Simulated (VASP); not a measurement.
TiN: single point with LDA

The system is TiN.

```
Ti N
1.0
     0.00000    2.04735    2.04735
     2.04735    0.00000    2.04735
     2.04735    2.04735    0.00000
Ti N
1 1
Direct
  0.00000 0.00000 0.00000
  0.50000 0.50000 0.50000
```

| Property | Result |
| --- | --- |
| Program | VASP 6.6.1 |
| Task | single point |
| Functional | LDA |
| Potentials or basis | VASP PAW LDA potentials, release 64 (Ti_sv, N) |
| Cutoff | 600 eV |
| k mesh | 20 × 20 × 20 |
| Occupations | gaussian, width 0.1 eV |
| Spin | no spin polarisation |
| Dipole correction | no |
| Further INCAR settings | ALGO = Normal; EDIFF = 1e-06; NBANDS = 16 |

- Pressure: 21.2 GPa
- Band gap on the k mesh: zero (an odd number of electrons rules out a gap without spin polarisation)

Levels at points of the mesh, in eV from the Fermi level:
```csv
k point,band 5,band 6,band 7,band 8,band 9,band 10,band 11,band 12,band 13,band 14
"(0.00, 0.00, 0.00)",-17.46,-2.12,-2.12,-2.12,-0.74,-0.74,-0.74,0.66,0.66,6.86
"(0.50, 0.00, 0.00)",-14.43,-8.72,-6.05,-6.05,2.00,2.00,2.81,6.64,6.64,6.66
"(0.50, 0.50, 0.00)",-16.02,-5.96,-3.58,-3.31,-3.31,1.92,2.84,2.84,4.54,12.13
```

Run time: 56 s on 1 thread of Intel Xeon 8481C (shared host), peak memory 0.2 GiB.

Caveat: the cell stands under pressure; an odd number of electrons without spin polarisation forces a metal; a magnetic or distorted state may lie lower.
